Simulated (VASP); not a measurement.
# KCl (Fm-3m) in VASP: further runs

Aim: see how the results for KCl move with the level of theory and the settings. Levels: LDA, r2SCAN. Tasks: single point.

Program: VASP 6.6.1. These are calculated values, not measurements. Logs are shortened: lines on timing, memory, paths and dates and some standing lists are left out, and cuts for length are marked.

## Step 1: The cell of the first run

Symmetry: Fm-3m, No. 225, cubic system. The conventional cell has a = 6.290 Å, b = 6.290 Å, c = 6.290 Å, α = 90.00°, β = 90.00°, γ = 90.00°. Within 4.1 Å of K (site symmetry m-3m) lie 6 Cl at 3.14 Å. Cl (site symmetry m-3m) has 6 K at 3.14 Å within 4.1 Å.

## Step 2: Single point, LDA

The input, INCAR:

```
PREC     = Accurate       # precision mode
ENCUT    = 500            # plane-wave cutoff, eV
EDIFF    = 1E-6           # SCF threshold, eV
ISMEAR   = 0              # smearing method
SIGMA    = 0.01           # smearing width, eV
LREAL    = F              # projectors in reciprocal space
LASPH    = T              # aspherical terms in the spheres
NELM     = 120            # most SCF steps
ALGO     = Normal         # electronic algorithm
ISIF     = 2              # what is computed and relaxed
LWAVE    = F              # write WAVECAR
LCHARG   = F              # write CHGCAR
NBANDS   = 15             # bands
GGA_COMPAT= F
```

The input, KPOINTS:

```
Automatic mesh
0
Gamma
  4 4 4
```

The input, POSCAR:

```
KCl
1.0
    0.0000000000      3.1448483221      3.1448483221
    3.1448483221      0.0000000000      3.1448483221
    3.1448483221      3.1448483221      0.0000000000
K Cl
1 1
Direct
    0.0000000000      0.0000000000      0.0000000000
    0.5000000000      0.5000000000      0.5000000000
```

Potentials or basis: VASP PAW LDA potentials, release 64 (K_sv, Cl).

Command:

```bash
$ cat potpaw_LDA.64/K_sv/POTCAR potpaw_LDA.64/Cl/POTCAR > POTCAR
$ mpirun -np 1 vasp_std > vasp.out
```

OUTCAR:

```text
PREC = Accurate
   ENCUT = 500
   EDIFF = 1E-6
   ISMEAR = 0
   LREAL = F
   LASPH = T
   NELM = 120
   ISIF = 2

 ion  position               nearest neighbor table
   1  0.000  0.000  0.000-   2 3.14   2 3.14   2 3.14   2 3.14   2 3.14   2 3.14
   2  0.500  0.500  0.500-   1 3.14   1 3.14   1 3.14   1 3.14   1 3.14   1 3.14

  LATTYP: Found a face centered cubic cell.
 ALAT       =     6.2896966442

  Lattice vectors:

 A1 = (   0.0000000000,   3.1448483221,   3.1448483221)
 A2 = (   3.1448483221,   0.0000000000,   3.1448483221)
 A3 = (   3.1448483221,   3.1448483221,   0.0000000000)

Analysis of symmetry for initial positions (statically):
=====================================================================
 Subroutine PRICEL returns:
 Original cell was already a primitive cell.

 Routine SETGRP: Setting up the symmetry group for a
 face centered cubic supercell.

 Subroutine GETGRP returns: Found 48 space group operations
 (whereof 48 operations were pure point group operations)
 out of a pool of 48 trial point group operations.

The static configuration has the point symmetry O_h .

Analysis of symmetry for dynamics (positions and initial velocities):
=====================================================================
 Subroutine PRICEL returns:
 Original cell was already a primitive cell.

 Routine SETGRP: Setting up the symmetry group for a
 face centered cubic supercell.

 Subroutine GETGRP returns: Found 48 space group operations
 (whereof 48 operations were pure point group operations)
 out of a pool of 48 trial point group operations.

The dynamic configuration has the point symmetry O_h .

 Subroutine INISYM returns: Found 48 space group operations
 (whereof 48 operations are pure point group operations),
 and found     1 'primitive' translations

----------------------------------------------------------------------------------------

                                     Primitive cell

  volume of cell :      62.2055

  direct lattice vectors                    reciprocal lattice vectors
     0.000000000  3.144848322  3.144848322    -0.158990180  0.158990180  0.158990180
     3.144848322  0.000000000  3.144848322     0.158990180 -0.158990180  0.158990180
     3.144848322  3.144848322  0.000000000     0.158990180  0.158990180 -0.158990180

  length of vectors
     4.447487149  4.447487149  4.447487149     0.275379069  0.275379069  0.275379069

  position of ions in fractional coordinates (direct lattice)
     0.000000000  0.000000000  0.000000000
     0.500000000  0.500000000  0.500000000

  ion indices of the primitive-cell ions
   primitive index   ion index
                 1           1
                 2           2

----------------------------------------------------------------------------------------

 KPOINTS: Automatic mesh

Automatic generation of k-mesh.
 Grid dimensions read from file:
 generate k-points for:    4    4    4

 Generating k-lattice:

  Cartesian coordinates                     Fractional coordinates (reciprocal lattice)
    -0.039747545  0.039747545  0.039747545     0.250000000  0.000000000  0.000000000
     0.039747545 -0.039747545  0.039747545     0.000000000  0.250000000  0.000000000
     0.039747545  0.039747545 -0.039747545     0.000000000  0.000000000  0.250000000

  Length of vectors
     0.068844767  0.068844767  0.068844767

  Shift w.r.t. Gamma in fractional coordinates (k-lattice)
     0.000000000  0.000000000  0.000000000

 Subroutine IBZKPT returns following result:
 ===========================================

 Found      8 irreducible k-points:

 Following reciprocal coordinates:
            Coordinates               Weight
  0.000000  0.000000  0.000000      1.000000
  0.250000  0.000000  0.000000      8.000000
  0.500000  0.000000  0.000000      4.000000
  0.250000  0.250000  0.000000      6.000000
  0.500000  0.250000  0.000000     24.000000
 -0.250000  0.250000  0.000000     12.000000
  0.500000  0.500000  0.000000      3.000000
 -0.250000  0.500000  0.250000      6.000000
   k-points           NKPTS =      8   k-points in BZ     NKDIM =      8   number of bands    NBANDS=     15
   number of dos      NEDOS =    301   number of ions     NIONS =      2
   total plane-waves  NPLWV =  32768
   dimension x,y,z NGX =    32 NGY =   32 NGZ =   32
   dimension x,y,z NGXF=    64 NGYF=   64 NGZF=   64
   ions per type =               1   1
   NGX,Y,Z   is equivalent  to a cutoff of  11.96, 11.96, 11.96 a.u.
   NGXF,Y,Z  is equivalent  to a cutoff of  23.92, 23.92, 23.92 a.u.
 SYSTEM =  unknown system
   PREC   = accura    normal or accurate (medium, high low for compatibility)
   ISTART =      0    job   : 0-new  1-cont  2-samecut
   ICHARG =      2    charge: 1-file 2-atom 10-const
   ISPIN  =      1    spin polarized calculation?
   LNONCOLLINEAR =      F non collinear calculations
   LSORBIT =      F    spin-orbit coupling
   LASPH  =      T    aspherical Exc in radial PAW
   ENCUT  =  500.0 eV  36.75 Ry    6.06 a.u.   8.11  8.11  8.11*2*pi/ulx,y,z
   NELM   =    120;   NELMIN=  2; NELMDL= -5     # of ELM steps
   EDIFF  = 0.1E-05   stopping-criterion for ELM
   LREAL  =      F    real-space projection
   EDIFFG = 0.1E-04   stopping-criterion for IOM
   NSW    =      0    number of steps for IOM
   IBRION =     -1    ionic relax: 0-MD 1-quasi-New 2-CG
   NFREE  =      0    steps in history (QN), initial steepest desc. (CG)
   ISIF   =      2    stress and relaxation
   ISYM   =      2    0-nonsym 1-usesym 2-fastsym
   POTIM  = 0.5000    time-step for ionic-motion
   TEBEG  =    0.0;   TEEND  =   0.0 temperature during run
   PSTRESS=    0.0 pullay stress
   NELECT =      16.0000    total number of electrons
   NUPDOWN=      -1.0000    fix difference up-down
   EMIN   =  10.00;   EMAX   =-10.00  energy-range for DOS
   EFERMI =   0.00;   METHOD = LEGACY
   ISMEAR =     0;   SIGMA  =   0.01  broadening in eV -4-tet -1-fermi 0-gaus
   EFERMI_NEDOS =   21; number of points for ismear=-14 and -15
   IALGO  =     38    algorithm
   IMIX   =      4    mixing-type and parameters
     AMIX     =   0.40;   BMIX     =  1.00
     AMIX_MAG =   1.60;   BMIX_MAG =  1.00
  volume/ion in A,a.u.               =      31.10       209.89
  Fermi-wavevector in a.u.,A,eV,Ry     =   1.041130  1.967451 14.748069  1.083952
  Thomas-Fermi vector in A             =   2.175737
   LORBIT       =      0    0 simple, 1 ext, 2 COOP (PROOUT), +10 PAW based schemes
   GGA     = CA    functional components
   LHFCALC =     F    Hartree Fock is set to
   AEXX    =    0.0000 exact exchange contribution
   IVDW    =     0    specifies the selected vdW correction
   LEPSILON=     F    determine dielectric tensor
   LRPA    =     F    only Hartree local field effects (RPA)
 non-spin polarized calculation
 Gauss-broadening in eV      SIGMA  =   0.01
  energy-cutoff  :      500.00
  volume of cell :       62.21
 maximum number of plane-waves:      1604
   NGX = 17   NGY = 17   NGZ = 17

 number of electron      16.0000002 magnetization

 Free energy of the ion-electron system (eV)
  ---------------------------------------------------
  ext. energy  EPLUGINS =         0.00000000
  ---------------------------------------------------
  free energy    TOTEN  =        -7.37053668 eV

  energy without entropy =       -7.37053668  energy(sigma->0) =       -7.37053668

 E-fermi :  -1.9840     XC(G=0):  -8.1168

 val. band max:       -2.0761084788   @ k =   0.0000   0.0000   0.0000
 cond. band min:       2.6755292482   @ k =   0.0000   0.0000   0.0000
 fundamental gap:      4.7516377271
 Fermi energy:        -1.9840469303

 k-point     1 :       0.0000    0.0000    0.0000
  band No.  band energies     occupation
      1     -28.9052      2.00000
      2     -14.1040      2.00000
      3     -12.6030      2.00000
      4     -12.6030      2.00000
      5     -12.6030      2.00000
      6      -2.0761      2.00000
      7      -2.0761      2.00000
      8      -2.0761      2.00000
      9       2.6755      0.00000
     10       6.0089      0.00000
     11       6.0089      0.00000
     12       6.0089      0.00000
     13       6.9430      0.00000
     14       6.9430      0.00000
     15      10.4006      0.00000

 k-point     2 :       0.2500    0.0000    0.0000
  band No.  band energies     occupation
      1     -28.8992      2.00000
      2     -14.2076      2.00000
      3     -12.6083      2.00000
      4     -12.6083      2.00000
      5     -12.4718      2.00000
      6      -2.7151      2.00000
      7      -2.2562      2.00000
      8      -2.2562      2.00000
      9       3.9661      0.00000
     10       5.7566      0.00000
     11       6.7730      0.00000
     12       6.7730      0.00000
     13       7.7510      0.00000
     14       7.7510      0.00000
     15      11.3006      0.00000

 k-point     3 :       0.5000    0.0000    0.0000
  band No.  band energies     occupation
      1     -28.8932      2.00000
      2     -14.2979      2.00000
      3     -12.6135      2.00000
      4     -12.6135      2.00000
      5     -12.3528      2.00000
      6      -3.2110      2.00000
      7      -2.4232      2.00000
      8      -2.4232      2.00000
      9       5.1139      0.00000
     10       6.1824      0.00000
     11       8.2040      0.00000
     12       8.2040      0.00000
     13       9.0434      0.00000
     14       9.0434      0.00000
     15       9.7992      0.00000
[... 55 lines left out ...]
 k-point     7 :       0.5000    0.5000    0.0000
  band No.  band energies     occupation
      1     -28.8898      2.00000
      2     -13.9967      2.00000
      3     -12.7607      2.00000
      4     -12.6645      2.00000
      5     -12.6645      2.00000
      6      -2.7757      2.00000
      7      -2.3120      2.00000
      8      -2.3120      2.00000
      9       4.0899      0.00000
     10       5.9031      0.00000
     11       7.5813      0.00000
     12       7.9717      0.00000
     13       8.3296      0.00000
     14       9.4441      0.00000
     15       9.4441      0.00000

 k-point     8 :      -0.2500    0.5000    0.2500
  band No.  band energies     occupation
      1     -28.8897      2.00000
      2     -14.0979      2.00000
      3     -12.7125      2.00000
      4     -12.7125      2.00000
      5     -12.5101      2.00000
      6      -2.5973      2.00000
      7      -2.5814      2.00000
      8      -2.5814      2.00000
      9       5.6151      0.00000
     10       5.6151      0.00000
     11       7.0583      0.00000
     12       7.5116      0.00000
     13       9.4632      0.00000
     14       9.4710      0.00000
     15       9.7231      0.00000

------------------------ aborting loop because EDIFF is reached ----------------------------------------

  FORCE on cell =-STRESS in cart. coord.  units (eV):
  Direction    XX          YY          ZZ          XY          YZ          ZX
  --------------------------------------------------------------------------------------
  -------------------------------------------------------------------------------------
  Total       -0.7411658     -0.7411658     -0.7411658      0.0000000      0.0000000     -0.0000000
  in kB      -19.0896009    -19.0896009    -19.0896009      0.0000000      0.0000000     -0.0000000
  external PRESSURE =     -19.0896009 kB  Pullay stress =       0.0000000 kB

 VOLUME and BASIS-vectors are now :
 -----------------------------------------------------------------------------
  energy-cutoff  :      500.00
  volume of cell :       62.21
      direct lattice vectors                 reciprocal lattice vectors
     0.000000000  3.144848322  3.144848322    -0.158990180  0.158990180  0.158990180
     3.144848322  0.000000000  3.144848322     0.158990180 -0.158990180  0.158990180
     3.144848322  3.144848322  0.000000000     0.158990180  0.158990180 -0.158990180

 POSITION                                       TOTAL-FORCE (eV/Angst)
 -----------------------------------------------------------------------------------
      0.00000      0.00000      0.00000        -0.000000     -0.000000     -0.000000
      3.14485      3.14485      3.14485         0.000000      0.000000      0.000000
 -----------------------------------------------------------------------------------
    total drift:                                0.000000     -0.000000     -0.000000

  FREE ENERGIE OF THE ION-ELECTRON SYSTEM (eV)
  ---------------------------------------------------
  free  energy   TOTEN  =        -7.3705366850 eV

  energy  without entropy=       -7.3705366850  energy(sigma->0) =       -7.37053668
```

Wall time 5.5 s (1 thread of AMD EPYC 7R13 (Zen 3), shared host); peak memory 0.12 GiB.

What came out:

```yaml
Free_energy: -7.3705 eV
Pressure: -1.9 GPa
Band_gap_on_the_k_mesh: 4.75 eV
```

Caveat: the k points lie up to 0.43 Å⁻¹ apart.

## Step 3: Single point, r2SCAN

POSCAR is that of step 2.

The input, INCAR.step1:

```
SYSTEM = KCl
PREC     = Accurate       ! precision mode
ENCUT    = 550            ! plane-wave cutoff, eV
ISMEAR   = 0              ! smearing method
SIGMA    = 0.01           ! smearing width, eV
LREAL    = .FALSE.        ! projectors in reciprocal space
LASPH    = .TRUE.         ! aspherical terms in the spheres
NELM     = 120            ! most SCF steps
NBANDS   = 15             ! bands
GGA      = PE             ! functional
ALGO     = Normal         ! electronic algorithm
EDIFF    = 1E-5           ! SCF threshold, eV
LWAVE    = .TRUE.         ! write WAVECAR
LCHARG   = .FALSE.        ! write CHGCAR
GGA_COMPAT= .FALSE.
```

The input, INCAR.step2:

```
SYSTEM = KCl
PREC     = Accurate       ! precision mode
ENCUT    = 550            ! plane-wave cutoff, eV
EDIFF    = 1E-6           ! SCF threshold, eV
ISMEAR   = 0              ! smearing method
SIGMA    = 0.01           ! smearing width, eV
LREAL    = .FALSE.        ! projectors in reciprocal space
LASPH    = .TRUE.         ! aspherical terms in the spheres
NELM     = 120            ! most SCF steps
ALGO     = Normal         ! electronic algorithm
ISIF     = 2              ! what is computed and relaxed
LWAVE    = .FALSE.        ! write WAVECAR
LCHARG   = .FALSE.        ! write CHGCAR
METAGGA  = R2SCAN         ! meta-GGA
LMIXTAU  = .TRUE.       
NBANDS   = 15             ! bands
ISTART   = 1            
GGA_COMPAT= .FALSE.
```

The input, KPOINTS:

```
regular mesh
0
G
  4 4 4
  0 0 0
```

Potentials or basis: VASP PAW PBE potentials, release 64 (K_sv, Cl).

Command:

```bash
$ cat potpaw_PBE.64/K_sv/POTCAR potpaw_PBE.64/Cl/POTCAR > POTCAR
$ cp INCAR.step1 INCAR
$ mpirun -np 1 vasp_std > vasp.out
$ cp INCAR.step2 INCAR
$ mpirun -np 1 vasp_std > vasp.out
```

It took 48 s on 1 thread of AMD EPYC 7R13 (Zen 3), shared host; peak memory 0.18 GiB.

It converged, with:

```
Free energy            : -16.5069 eV
Pressure               : 0.0 GPa
Band gap on the k mesh : 5.84 eV
```

Levels at points of the mesh, in eV from the valence-band top:
| k point | band 4 | band 5 | band 6 | band 7 | band 8 | band 9 | band 10 | band 11 | band 12 | band 13 |
| --- | --- | --- | --- | --- | --- | --- | --- | --- | --- | --- |
| (0.00, 0.00, 0.00) | -10.96 | -10.96 | 0.00 | 0.00 | 0.00 | 5.84 | 9.03 | 9.03 | 9.03 | 10.08 |
| (0.50, 0.00, 0.00) | -10.96 | -10.73 | -1.05 | -0.32 | -0.32 | 8.14 | 9.25 | 11.33 | 11.33 | 12.18 |
| (0.50, 0.50, 0.00) | -11.01 | -11.01 | -0.67 | -0.23 | -0.23 | 7.03 | 9.22 | 10.70 | 11.11 | 11.57 |

Caveat: the k points lie up to 0.43 Å⁻¹ apart; the PAW data sets were made with another functional, which shifts forces and pressure a little.
